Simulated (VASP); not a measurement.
# CmTlO2 (R-3m) in VASP: single point with PBEsol

Aim: the single point of CmTlO2 with PBEsol.

Program: VASP 6.6.1. These are calculated values, not measurements. Logs are shortened: lines on timing, memory, paths and dates and some standing lists are left out, and cuts for length are marked.

**1. The cell of the first run**

It takes space group R-3m (No. 166, trigonal). The conventional cell has a = 3.822 Å, b = 3.822 Å, c = 20.813 Å, α = 90.00°, β = 90.00°, γ = 120.00°. Within 4.2 Å of Tl (site symmetry -3m) lie 6 O at 3.03 Å and 6 Tl at 3.82 Å and 6 Cm at 4.11 Å. Within 3.4 Å of Cm (site symmetry -3m) lie 6 O at 2.61 Å. Within 3.4 Å of O (site symmetry 3m) lie 3 Cm at 2.61 Å and 3 Tl at 3.03 Å.

**2. Single point, PBEsol, collinear spin**

INCAR reads:

```
PREC = Accurate
ENCUT = 520
EDIFF = 1E-6
ISMEAR = 0
SIGMA = 0.05
LREAL = False
LASPH = True
NELM = 150
ALGO = Fast
ISIF = 2
LWAVE = False
LCHARG = False
ISPIN = 2
MAGMOM = 0 7 0 0
LORBIT = 11
LMAXMIX = 6
GGA = PS
NBANDS = 34
```

KPOINTS reads:

```
Automatic mesh
0
Gamma
  6 6 6
```

POSCAR reads:

```
CmTlO2
1.0
    1.9109593520      1.1032928964      6.9375116657
   -1.9109593520      1.1032928964      6.9375116657
    0.0000000000     -2.2065857926      6.9375116657
Tl Cm O
1 1 2
Direct
    0.5000000000      0.5000000000      0.5000000000
    0.0000000000      0.0000000000      0.0000000000
    0.2667000000      0.2667000000      0.2667000000
    0.7333000000      0.7333000000      0.7333000000
```

Potentials or basis: VASP PAW PBE potentials, release 64 (Tl_d, Cm, O).

On the command line:

```console
$ cat potpaw_PBE.64/Tl_d/POTCAR potpaw_PBE.64/Cm/POTCAR potpaw_PBE.64/O/POTCAR > POTCAR
$ mpirun -np 1 vasp_std > vasp.out
```

OUTCAR:

```text
PREC = Accurate
   ENCUT = 520
   EDIFF = 1E-6
   ISMEAR = 0
   LREAL = False
   LASPH = True
   NELM = 150
   ISIF = 2
   ISPIN = 2
   LORBIT = 11
   GGA = PS

 ion  position               nearest neighbor table
   1  0.500  0.500  0.500-   3 3.03   3 3.03   4 3.03   4 3.03   3 3.03   4 3.03
   2  0.000  0.000  0.000-   4 2.61   4 2.61   3 2.61   3 2.61   4 2.61   3 2.61
   3  0.267  0.267  0.267-   2 2.61   2 2.61   2 2.61   1 3.03   1 3.03   1 3.03
   4  0.733  0.733  0.733-   2 2.61   2 2.61   2 2.61   1 3.03   1 3.03   1 3.03

  LATTYP: Found a trigonal (rhomboedric) cell.
 ALAT       =     7.2799786382
 COS(alpha) =     0.8621925539

  Lattice vectors:

 A1 = (   1.9109593520,   1.1032928964,   6.9375116657)
 A2 = (  -1.9109593520,   1.1032928964,   6.9375116657)
 A3 = (   0.0000000000,  -2.2065857926,   6.9375116657)

Analysis of symmetry for initial positions (statically):
=====================================================================
 Subroutine PRICEL returns:
 Original cell was already a primitive cell.

 Routine SETGRP: Setting up the symmetry group for a
 trigonal (rhombohedral) supercell.

 Subroutine GETGRP returns: Found 12 space group operations
 (whereof 12 operations were pure point group operations)
 out of a pool of 12 trial point group operations.

The static configuration has the point symmetry D_3d.

Analysis of symmetry for dynamics (positions and initial velocities):
=====================================================================
 Subroutine PRICEL returns:
 Original cell was already a primitive cell.

 Routine SETGRP: Setting up the symmetry group for a
 trigonal (rhombohedral) supercell.

 Subroutine GETGRP returns: Found 12 space group operations
 (whereof 12 operations were pure point group operations)
 out of a pool of 12 trial point group operations.

The dynamic configuration has the point symmetry D_3d.

Analysis of structural, dynamic, and magnetic symmetry:
=====================================================================
 Subroutine PRICEL returns:
 Original cell was already a primitive cell.

 Routine SETGRP: Setting up the symmetry group for a
 trigonal (rhombohedral) supercell.

 Subroutine GETGRP returns: Found 12 space group operations
 (whereof 12 operations were pure point group operations)
 out of a pool of 12 trial point group operations.

The overall configuration has the point symmetry D_3d.

 Subroutine INISYM returns: Found 12 space group operations
 (whereof 12 operations are pure point group operations),
 and found     1 'primitive' translations

----------------------------------------------------------------------------------------

                                     Primitive cell

  volume of cell :      87.7601

  direct lattice vectors                    reciprocal lattice vectors
     1.910959352  1.103292896  6.937511666     0.261648684  0.151062938  0.048047967
    -1.910959352  1.103292896  6.937511666    -0.261648684  0.151062938  0.048047967
     0.000000000 -2.206585793  6.937511666     0.000000000 -0.302125876  0.048047967

  length of vectors
     7.279978638  7.279978638  7.279978638     0.305922625  0.305922625  0.305922625

  position of ions in fractional coordinates (direct lattice)
     0.500000000  0.500000000  0.500000000
     0.000000000  0.000000000  0.000000000
     0.266700000  0.266700000  0.266700000
     0.733300000  0.733300000  0.733300000

  ion indices of the primitive-cell ions
   primitive index   ion index
                 1           1
                 2           2
                 3           3
                 4           4

----------------------------------------------------------------------------------------

 KPOINTS: Automatic mesh

Automatic generation of k-mesh.
 Grid dimensions read from file:
 generate k-points for:    6    6    6

 Generating k-lattice:

  Cartesian coordinates                     Fractional coordinates (reciprocal lattice)
     0.043608114  0.025177156  0.008007995     0.166666667  0.000000000  0.000000000
    -0.043608114  0.025177156  0.008007995     0.000000000  0.166666667  0.000000000
     0.000000000 -0.050354313  0.008007995    -0.000000000 -0.000000000  0.166666667

  Length of vectors
     0.050987104  0.050987104  0.050987104

  Shift w.r.t. Gamma in fractional coordinates (k-lattice)
     0.000000000  0.000000000  0.000000000

 Subroutine IBZKPT returns following result:
 ===========================================

 Found     32 irreducible k-points:

 Following reciprocal coordinates:
            Coordinates               Weight
  0.000000  0.000000  0.000000      1.000000
  0.166667 -0.000000 -0.000000      6.000000
  0.333333  0.000000 -0.000000      6.000000
  0.500000 -0.000000  0.000000      3.000000
  0.166667  0.166667 -0.000000      6.000000
  0.333333  0.166667 -0.000000     12.000000
[... 16 lines left out ...]
  0.500000  0.500000  0.166667      6.000000
 -0.333333  0.500000  0.166667     12.000000
 [... further k-points ...]
   k-points           NKPTS =     32   k-points in BZ     NKDIM =     32   number of bands    NBANDS=     34
   number of dos      NEDOS =    301   number of ions     NIONS =      4
   total plane-waves  NPLWV = 157464
   dimension x,y,z NGX =    54 NGY =   54 NGZ =   54
   dimension x,y,z NGXF=   108 NGYF=  108 NGZF=  108
   ions per type =               1   1   2
   NGX,Y,Z   is equivalent  to a cutoff of  12.33, 12.33, 12.33 a.u.
   NGXF,Y,Z  is equivalent  to a cutoff of  24.66, 24.66, 24.66 a.u.
 SYSTEM =  unknown system
   PREC   = accura    normal or accurate (medium, high low for compatibility)
   ISTART =      0    job   : 0-new  1-cont  2-samecut
   ICHARG =      2    charge: 1-file 2-atom 10-const
   ISPIN  =      2    spin polarized calculation?
   LNONCOLLINEAR =      F non collinear calculations
   LSORBIT =      F    spin-orbit coupling
   LASPH  =      T    aspherical Exc in radial PAW
   ENCUT  =  520.0 eV  38.22 Ry    6.18 a.u.  13.54 13.54 13.54*2*pi/ulx,y,z
   NELM   =    150;   NELMIN=  2; NELMDL= -5     # of ELM steps
   EDIFF  = 0.1E-05   stopping-criterion for ELM
   LREAL  =      F    real-space projection
   EDIFFG = 0.1E-04   stopping-criterion for IOM
   NSW    =      0    number of steps for IOM
   IBRION =     -1    ionic relax: 0-MD 1-quasi-New 2-CG
   NFREE  =      0    steps in history (QN), initial steepest desc. (CG)
   ISIF   =      2    stress and relaxation
   ISYM   =      2    0-nonsym 1-usesym 2-fastsym
   POTIM  = 0.5000    time-step for ionic-motion
   TEBEG  =    0.0;   TEEND  =   0.0 temperature during run
   PSTRESS=    0.0 pullay stress
   NELECT =      43.0000    total number of electrons
   NUPDOWN=      -1.0000    fix difference up-down
   EMIN   =  10.00;   EMAX   =-10.00  energy-range for DOS
   EFERMI =   0.00;   METHOD = LEGACY
   ISMEAR =     0;   SIGMA  =   0.05  broadening in eV -4-tet -1-fermi 0-gaus
   EFERMI_NEDOS =   21; number of points for ismear=-14 and -15
   IALGO  =     68    algorithm
   IMIX   =      4    mixing-type and parameters
     AMIX     =   0.40;   BMIX     =  1.00
     AMIX_MAG =   1.60;   BMIX_MAG =  1.00
  volume/ion in A,a.u.               =      21.94       148.06
  Fermi-wavevector in a.u.,A,eV,Ry     =   1.290621  2.438919 22.663243  1.665701
  Thomas-Fermi vector in A             =   2.422441
   LORBIT       =     11    0 simple, 1 ext, 2 COOP (PROOUT), +10 PAW based schemes
   GGA     = PS    functional components
   LHFCALC =     F    Hartree Fock is set to
   AEXX    =    0.0000 exact exchange contribution
   IVDW    =     0    specifies the selected vdW correction
   LEPSILON=     F    determine dielectric tensor
   LRPA    =     F    only Hartree local field effects (RPA)
 spin polarized calculation
 RMM-DIIS sequential band-by-band and
 Gauss-broadening in eV      SIGMA  =   0.05
  energy-cutoff  :      520.00
  volume of cell :       87.76
 maximum number of plane-waves:      2379
   NGX = 27   NGY = 27   NGZ = 27

 number of electron      42.9999994 magnetization       6.9996113

 Free energy of the ion-electron system (eV)
  ---------------------------------------------------
  ext. energy  EPLUGINS =         0.00000000
  ---------------------------------------------------
  free energy    TOTEN  =       -38.33097284 eV

  energy without entropy =      -38.33097284  energy(sigma->0) =      -38.33097284

 E-fermi :   4.8333     XC(G=0):  -9.9526

 val. band max:        4.5279149295   @ k =   0.5000   0.5000   0.5000
 cond. band min:       5.2167330918   @ k =   0.5000   0.5000   0.5000
 fundamental gap:      0.6888181623
 Fermi energy:         4.8332917737

 spin component 1

 k-point     1 :       0.0000    0.0000    0.0000
  band No.  band energies     occupation
      1     -46.6265      1.00000
      2     -16.6368      1.00000
      3     -16.1737      1.00000
      4     -16.1737      1.00000
      5     -11.8110      1.00000
      6     -11.1985      1.00000
[... 853 lines left out ...]
     32      10.8891      0.00000
     33      11.7724      0.00000

 [... further k-points ...]

 spin component 2

 k-point     1 :       0.0000    0.0000    0.0000
  band No.  band energies     occupation
      1     -42.9447      1.00000
      2     -14.2865      1.00000
      3     -13.4712      1.00000
      4     -13.4712      1.00000
      5     -11.7919      1.00000
      6     -10.8741      1.00000
[... 853 lines left out ...]
     32      11.9432      0.00000
     33      12.7786      0.00000

 [... further k-points ...]

 [bands above 33 left out]

------------------------ aborting loop because EDIFF is reached ----------------------------------------

  FORCE on cell =-STRESS in cart. coord.  units (eV):
  Direction    XX          YY          ZZ          XY          YZ          ZX
  --------------------------------------------------------------------------------------
  -------------------------------------------------------------------------------------
  Total       -8.3526586     -8.3526586     -8.8322929      0.0000000     -0.0000000      0.0000000
  in kB     -152.4888413   -152.4888413   -161.2452004      0.0000000     -0.0000000      0.0000000
  external PRESSURE =    -155.4076276 kB  Pullay stress =       0.0000000 kB

 VOLUME and BASIS-vectors are now :
 -----------------------------------------------------------------------------
  energy-cutoff  :      520.00
  volume of cell :       87.76
      direct lattice vectors                 reciprocal lattice vectors
     1.910959352  1.103292896  6.937511666     0.261648684  0.151062938  0.048047967
    -1.910959352  1.103292896  6.937511666    -0.261648684  0.151062938  0.048047967
     0.000000000 -2.206585793  6.937511666     0.000000000 -0.302125876  0.048047967

 POSITION                                       TOTAL-FORCE (eV/Angst)
 -----------------------------------------------------------------------------------
      0.00000      0.00000     10.40627         0.000000      0.000000     -0.000000
      0.00000      0.00000      0.00000        -0.000000      0.000000     -0.000000
      0.00000      0.00000      5.55070        -0.000000      0.000000      1.940619
      0.00000      0.00000     15.26183        -0.000000     -0.000000     -1.940619
 -----------------------------------------------------------------------------------
    total drift:                                0.000000     -0.000000      0.000000

  FREE ENERGIE OF THE ION-ELECTRON SYSTEM (eV)
  ---------------------------------------------------
  free  energy   TOTEN  =       -38.3309728412 eV

  energy  without entropy=      -38.3309728412  energy(sigma->0) =      -38.33097284

 total charge

# of ion       s       p       d       f       tot
--------------------------------------------------
    1        1.277   0.142   9.666   0.000  11.085
    2        2.131   6.221   0.501   7.049  15.904
    3        1.562   3.281   0.000   0.000   4.843
    4        1.562   3.281   0.000   0.000   4.843
--------------------------------------------------
tot          6.533  12.925  10.168   7.049  36.674

 magnetization (x)

# of ion       s       p       d       f       tot
--------------------------------------------------
    1       -0.001   0.003   0.001   0.000   0.003
    2        0.019  -0.115   0.078   6.743   6.725
    3        0.000  -0.009   0.000   0.000  -0.009
    4        0.000  -0.009   0.000   0.000  -0.009
--------------------------------------------------
tot          0.019  -0.131   0.079   6.743   6.709
```

Run time: 22 min. Hardware: 1 thread of Intel Xeon Platinum 8559C (Emerald Rapids), shared host; peak memory 0.64 GiB.

What came out:

```yaml
Free_energy: -38.3310 eV
Pressure: -15.5 GPa
Largest_force: 1.941 eV/Å
Band_gap_on_the_k_mesh: 0.69 eV
Net_moment: 7.00 μB per cell
Site_moments: Tl +0.00; Cm +6.72; O -0.01 μB
Valence_electrons_inside_the_program's_atomic_spheres: Tl 11.09; Cm 15.90; O 4.84
```

Forces on the atoms (eV/Å):
```
Tl   0.000  0.000  0.000
Cm   0.000  0.000  0.000
O    0.000  0.000  1.941
O    0.000  0.000 -1.941
```

Caveat: the magnetic or orbital state may not be the lowest; the cell stands under tension; the PAW data sets were made with another functional, which shifts forces and pressure a little; spin-orbit coupling is left out, which moves the levels of the heavy elements.
